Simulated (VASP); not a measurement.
# BaTiO3 (Amm2) in VASP: single point with BLYP

Aim: the single point of BaTiO3 with BLYP.

All numbers are computed with VASP 6.6.1; they aren't measurements. Logs are shortened: lines on timing, memory, paths and dates and some standing lists are left out, and cuts for length are marked.

## (1) The cell of the first run

It takes space group Amm2 (No. 38, orthorhombic). Conventional cell: a = 3.973 Å, b = 5.920 Å, c = 6.009 Å, α = 90.00°, β = 90.00°, γ = 90.00°. Within 3.7 Å of Ba (site symmetry mm2) lie 12 O at 2.79 to 3.22 Å and 8 Ti at 3.52 to 3.69 Å. Ti (site symmetry mm2) has 6 O at 1.83 to 2.40 Å within 2.4 Å. O (site symmetry m) has 2 Ti at 1.83 to 2.40 Å within 2.4 Å. Within 3.0 Å of O (site symmetry mm2) lie 2 Ti at 2.01 Å and 3 Ba at 2.79 to 2.97 Å and 8 O at 2.85 to 2.94 Å.

## (2) Single point, BLYP

Input file INCAR:

```
PREC = Accurate
ENCUT = 520
EDIFF = 1E-7
ISMEAR = -1
SIGMA = 0.05
LREAL = False
LASPH = True
NELM = 100
ALGO = Normal
ISIF = 2
LWAVE = False
LCHARG = True
GGA = B5
ALDAX = 1.0
AGGAX = 1.0
AGGAC = 1.0
ALDAC = 0.0
LELF = True
LVHAR = True
NBANDS = 28
```

Input file KPOINTS:

```
Automatic mesh
0
Gamma
  7 7 7
```

Input file POSCAR:

```
BaTiO3
1.0
    3.9729389878      0.0000000000      0.0000000000
    0.0000000000      2.9599828291      3.0046032554
    0.0000000000     -2.9599828291      3.0046032554
Ba Ti O
1 1 3
Direct
    0.0000000000      0.0180658585      0.0180658585
    0.5000000000      0.5345659826      0.5345659826
    0.5000000000      0.9679855591      0.4939194035
    0.5000000000      0.4939194035      0.9679855591
    0.0000000000      0.4823431963      0.4823431963
```

Potentials or basis: VASP PAW PBE potentials, release 64 (Ba_sv, Ti_sv, O).

Started as:

```sh
cat potpaw_PBE.64/Ba_sv/POTCAR potpaw_PBE.64/Ti_sv/POTCAR potpaw_PBE.64/O/POTCAR > POTCAR
mpirun -np 1 vasp_std > vasp.out
```

OUTCAR:

```text
PREC = Accurate
   ENCUT = 520
   EDIFF = 1E-7
   ISMEAR = -1
   LREAL = False
   LASPH = True
   NELM = 100
   ISIF = 2
   GGA = B5

 ion  position               nearest neighbor table
   1  0.000  0.018  0.018-   5 2.79   4 2.83   3 2.83   3 2.83   4 2.83   5 2.97   5 2.97   4 2.98
                             3 2.98   3 2.98   4 2.98   5 3.22   2 3.52   2 3.52   2 3.57   2 3.57
   2  0.500  0.535  0.535-   3 1.83   4 1.83   5 2.01   5 2.01   3 2.40   4 2.40   1 3.52   1 3.52
                             1 3.57   1 3.57   1 3.57   1 3.57   1 3.69   1 3.69
   3  0.500  0.968  0.494-   2 1.83   2 2.40   1 2.83   1 2.83   1 2.98   1 2.98
   4  0.500  0.494  0.968-   2 1.83   2 2.40   1 2.83   1 2.83   1 2.98   1 2.98
   5  0.000  0.482  0.482-   2 2.01   2 2.01   1 2.79   1 2.97   1 2.97   1 3.22

  LATTYP: Found a base centered orthorhombic cell.
 ALAT       =     5.9199656582
 B/A-ratio  =     1.0150745558
 C/A-ratio  =     0.6711084518

  Lattice vectors:

 A1 = (   0.0000000000,   2.9599828291,  -3.0046032554)
 A2 = (   0.0000000000,   2.9599828291,   3.0046032554)
 A3 = (   3.9729389878,   0.0000000000,   0.0000000000)

Analysis of symmetry for initial positions (statically):
=====================================================================
 Subroutine PRICEL returns:
 Original cell was already a primitive cell.

 Routine SETGRP: Setting up the symmetry group for a
 base centered orthorhombic supercell.

 Subroutine GETGRP returns: Found  4 space group operations
 (whereof  4 operations were pure point group operations)
 out of a pool of  8 trial point group operations.

The static configuration has the point symmetry C_2v.

Analysis of symmetry for dynamics (positions and initial velocities):
=====================================================================
 Subroutine PRICEL returns:
 Original cell was already a primitive cell.

 Routine SETGRP: Setting up the symmetry group for a
 base centered orthorhombic supercell.

 Subroutine GETGRP returns: Found  4 space group operations
 (whereof  4 operations were pure point group operations)
 out of a pool of  8 trial point group operations.

The dynamic configuration has the point symmetry C_2v.

 Subroutine INISYM returns: Found  4 space group operations
 (whereof  4 operations are pure point group operations),
 and found     1 'primitive' translations

----------------------------------------------------------------------------------------

                                     Primitive cell

  volume of cell :      70.6673

  direct lattice vectors                    reciprocal lattice vectors
     3.972938988  0.000000000  0.000000000     0.251702833  0.000000000  0.000000000
     0.000000000  2.959982829  3.004603255     0.000000000  0.168919899  0.166411322
     0.000000000 -2.959982829  3.004603255     0.000000000 -0.168919899  0.166411322

  length of vectors
     3.972938988  4.217717282  4.217717282     0.251702833  0.237121615  0.237121615

  position of ions in fractional coordinates (direct lattice)
     0.000000000  0.018065859  0.018065859
     0.500000000  0.534565983  0.534565983
     0.500000000  0.967985559  0.493919404
     0.500000000  0.493919404  0.967985559
     0.000000000  0.482343196  0.482343196

  ion indices of the primitive-cell ions
   primitive index   ion index
                 1           1
                 2           2
                 3           3
                 4           4
                 5           5

----------------------------------------------------------------------------------------

 KPOINTS: Automatic mesh

Automatic generation of k-mesh.
 Grid dimensions read from file:
 generate k-points for:    7    7    7

 Generating k-lattice:

  Cartesian coordinates                     Fractional coordinates (reciprocal lattice)
     0.035957548  0.000000000  0.000000000     0.142857143  0.000000000  0.000000000
     0.000000000  0.024131414  0.023773046     0.000000000  0.142857143  0.000000000
     0.000000000 -0.024131414  0.023773046     0.000000000  0.000000000  0.142857143

  Length of vectors
     0.035957548  0.033874516  0.033874516

  Shift w.r.t. Gamma in fractional coordinates (k-lattice)
     0.000000000  0.000000000  0.000000000

 Subroutine IBZKPT returns following result:
 ===========================================

 Found     64 irreducible k-points:

 Following reciprocal coordinates:
            Coordinates               Weight
  0.000000  0.000000  0.000000      1.000000
  0.142857  0.000000  0.000000      2.000000
  0.285714  0.000000  0.000000      2.000000
  0.428571  0.000000  0.000000      2.000000
  0.000000  0.142857  0.000000      4.000000
  0.142857  0.142857  0.000000      8.000000
[... 16 lines left out ...]
  0.285714  0.285714  0.142857      8.000000
  0.428571  0.285714  0.142857      8.000000
 [... further k-points ...]
   k-points           NKPTS =     64   k-points in BZ     NKDIM =     64   number of bands    NBANDS=     28
   number of dos      NEDOS =    301   number of ions     NIONS =      5
   total plane-waves  NPLWV =  30720
   dimension x,y,z NGX =    30 NGY =   32 NGZ =   32
   dimension x,y,z NGXF=    60 NGYF=   64 NGZF=   64
   ions per type =               1   1   3
   NGX,Y,Z   is equivalent  to a cutoff of  12.55, 12.61, 12.61 a.u.
   NGXF,Y,Z  is equivalent  to a cutoff of  25.11, 25.23, 25.23 a.u.
 SYSTEM =  unknown system
   PREC   = accura    normal or accurate (medium, high low for compatibility)
   ISTART =      0    job   : 0-new  1-cont  2-samecut
   ICHARG =      2    charge: 1-file 2-atom 10-const
   ISPIN  =      1    spin polarized calculation?
   LNONCOLLINEAR =      F non collinear calculations
   LSORBIT =      F    spin-orbit coupling
   LASPH  =      T    aspherical Exc in radial PAW
   ENCUT  =  520.0 eV  38.22 Ry    6.18 a.u.   7.39  7.84  7.84*2*pi/ulx,y,z
   NELM   =    100;   NELMIN=  2; NELMDL= -5     # of ELM steps
   EDIFF  = 0.1E-06   stopping-criterion for ELM
   LREAL  =      F    real-space projection
   EDIFFG = 0.1E-05   stopping-criterion for IOM
   NSW    =      0    number of steps for IOM
   IBRION =     -1    ionic relax: 0-MD 1-quasi-New 2-CG
   NFREE  =      0    steps in history (QN), initial steepest desc. (CG)
   ISIF   =      2    stress and relaxation
   ISYM   =      2    0-nonsym 1-usesym 2-fastsym
   POTIM  = 0.5000    time-step for ionic-motion
   TEBEG  =    0.0;   TEEND  =   0.0 temperature during run
   PSTRESS=    0.0 pullay stress
   NELECT =      40.0000    total number of electrons
   NUPDOWN=      -1.0000    fix difference up-down
   EMIN   =  10.00;   EMAX   =-10.00  energy-range for DOS
   EFERMI =   0.00;   METHOD = LEGACY
   ISMEAR =    -1;   SIGMA  =   0.05  broadening in eV -4-tet -1-fermi 0-gaus
   EFERMI_NEDOS =   21; number of points for ismear=-14 and -15
   IALGO  =     38    algorithm
   IMIX   =      4    mixing-type and parameters
     AMIX     =   0.40;   BMIX     =  1.00
     AMIX_MAG =   1.60;   BMIX_MAG =  1.00
  volume/ion in A,a.u.               =      14.13        95.38
  Fermi-wavevector in a.u.,A,eV,Ry     =   1.354219  2.559102 24.951831  1.833908
  Thomas-Fermi vector in A             =   2.481409
   LORBIT       =      0    0 simple, 1 ext, 2 COOP (PROOUT), +10 PAW based schemes
   GGA     = B5    functional components
   LHFCALC =     F    Hartree Fock is set to
   AEXX    =    0.0000 exact exchange contribution
   IVDW    =     0    specifies the selected vdW correction
   LEPSILON=     F    determine dielectric tensor
   LRPA    =     F    only Hartree local field effects (RPA)
 non-spin polarized calculation
  energy-cutoff  :      520.00
  volume of cell :       70.67
 maximum number of plane-waves:      1930
 NGX is ok and might be reduce to    30

 number of electron      39.9999987 magnetization

 Free energy of the ion-electron system (eV)
  ---------------------------------------------------
  ext. energy  EPLUGINS =         0.00000000
  ---------------------------------------------------
  free energy    TOTEN  =       -38.27439874 eV

  energy without entropy =      -38.27439874  energy(sigma->0) =      -38.27439874

 E-fermi :   4.5692     XC(G=0): -10.2164

 val. band max:        3.3579225796   @ k =   0.4286   0.4286   0.4286
 cond. band min:       6.0150071193   @ k =   0.0000   0.0000   0.0000
 fundamental gap:      2.6570845397
 Fermi energy:         4.5692304619

 k-point     1 :       0.0000    0.0000    0.0000
  band No.  band energies     occupation
      1     -52.7318      2.00000
      2     -29.1792      2.00000
      3     -29.1677      2.00000
      4     -29.0534      2.00000
      5     -21.6950      2.00000
      6     -13.1024      2.00000
[... 20 lines left out ...]
     27       8.8570      0.00000
     28       9.9730      0.00000

 k-point     2 :       0.1429    0.0000    0.0000
  band No.  band energies     occupation
      1     -52.7316      2.00000
      2     -29.1788      2.00000
      3     -29.1673      2.00000
      4     -29.0631      2.00000
      5     -21.6778      2.00000
      6     -13.0959      2.00000
[... 20 lines left out ...]
     27       9.1867      0.00000
     28      10.4588      0.00000

 k-point     3 :       0.2857    0.0000    0.0000
  band No.  band energies     occupation
      1     -52.7311      2.00000
      2     -29.1778      2.00000
      3     -29.1664      2.00000
      4     -29.0848      2.00000
      5     -21.6387      2.00000
      6     -13.1307      2.00000
[... 20 lines left out ...]
     27       9.9293      0.00000
     28      11.3565      0.00000

 k-point     4 :       0.4286    0.0000    0.0000
  band No.  band energies     occupation
      1     -52.7307      2.00000
      2     -29.1770      2.00000
      3     -29.1658      2.00000
      4     -29.1022      2.00000
      5     -21.6067      2.00000
      6     -13.1938      2.00000
[... 578 lines left out ...]
     27      10.3266      0.00000
     28      11.2085      0.00000

 k-point    23 :       0.2857    0.2857    0.1429
  band No.  band energies     occupation
      1     -52.7307      2.00000
      2     -29.1898      2.00000
      3     -29.1738      2.00000
      4     -29.0838      2.00000
      5     -21.6041      2.00000
      6     -12.9500      2.00000
[... 20 lines left out ...]
     27      10.8343      0.00000
     28      11.2668      0.00000

 k-point    24 :       0.4286    0.2857    0.1429
  band No.  band energies     occupation
      1     -52.7304      2.00000
      2     -29.1889      2.00000
      3     -29.1731      2.00000
      4     -29.1009      2.00000
      5     -21.5774      2.00000
      6     -12.9198      2.00000
[... 20 lines left out ...]
     27      11.3001      0.00000
     28      11.4721      0.00000

 [... further k-points ...]

------------------------ aborting loop because EDIFF is reached ----------------------------------------

  FORCE on cell =-STRESS in cart. coord.  units (eV):
  Direction    XX          YY          ZZ          XY          YZ          ZX
  --------------------------------------------------------------------------------------
  -------------------------------------------------------------------------------------
  Total        0.6267862      0.7587672      0.6906480      0.0000000      0.0000000      0.0000000
  in kB       14.2105788     17.2028697     15.6584629      0.0000000      0.0000000      0.0000000
  external PRESSURE =      15.6906371 kB  Pullay stress =       0.0000000 kB

 VOLUME and BASIS-vectors are now :
 -----------------------------------------------------------------------------
  energy-cutoff  :      520.00
  volume of cell :       70.67
      direct lattice vectors                 reciprocal lattice vectors
     3.972938988  0.000000000  0.000000000     0.251702833  0.000000000  0.000000000
     0.000000000  2.959982829  3.004603255     0.000000000  0.168919899  0.166411322
     0.000000000 -2.959982829  3.004603255     0.000000000 -0.168919899  0.166411322

 POSITION                                       TOTAL-FORCE (eV/Angst)
 -----------------------------------------------------------------------------------
      0.00000      0.00000      0.10856         0.000000      0.000000     -0.056261
      1.98647      0.00000      3.21232         0.000000      0.000000     -0.184374
      1.98647      1.40323      4.39244         0.000000      0.088290      0.107798
      1.98647     -1.40323      4.39244         0.000000     -0.088290      0.107798
      0.00000      0.00000      2.89850         0.000000      0.000000      0.025040
 -----------------------------------------------------------------------------------
    total drift:                                0.000000     -0.000001     -0.000122

  FREE ENERGIE OF THE ION-ELECTRON SYSTEM (eV)
  ---------------------------------------------------
  free  energy   TOTEN  =       -38.2743987449 eV

  energy  without entropy=      -38.2743987448  energy(sigma->0) =      -38.27439874
```

Wall time 67 s (1 thread of Intel Xeon 6975P-C (Granite Rapids), shared host); peak memory 0.26 GiB.

Results:

* Free energy: -38.2744 eV
* Pressure: 1.6 GPa
* Largest force: 0.184 eV/Å
* Band gap on the k mesh: 2.66 eV (least direct gap 3.19 eV)

Forces in eV/Å, atoms in the order of the input:
```
Ba   0.000  0.000 -0.056
Ti   0.000  0.000 -0.184
O    0.000  0.088  0.108
O    0.000 -0.088  0.108
O    0.000  0.000  0.025
```

Stress tensor (GPa, compression positive):
```
1.42 0.00 0.00
0.00 1.72 0.00
0.00 0.00 1.57
```

Caveat: the PAW data sets were made with another functional, which shifts forces and pressure a little; spin-orbit coupling is left out, which moves the levels of the heavy elements.
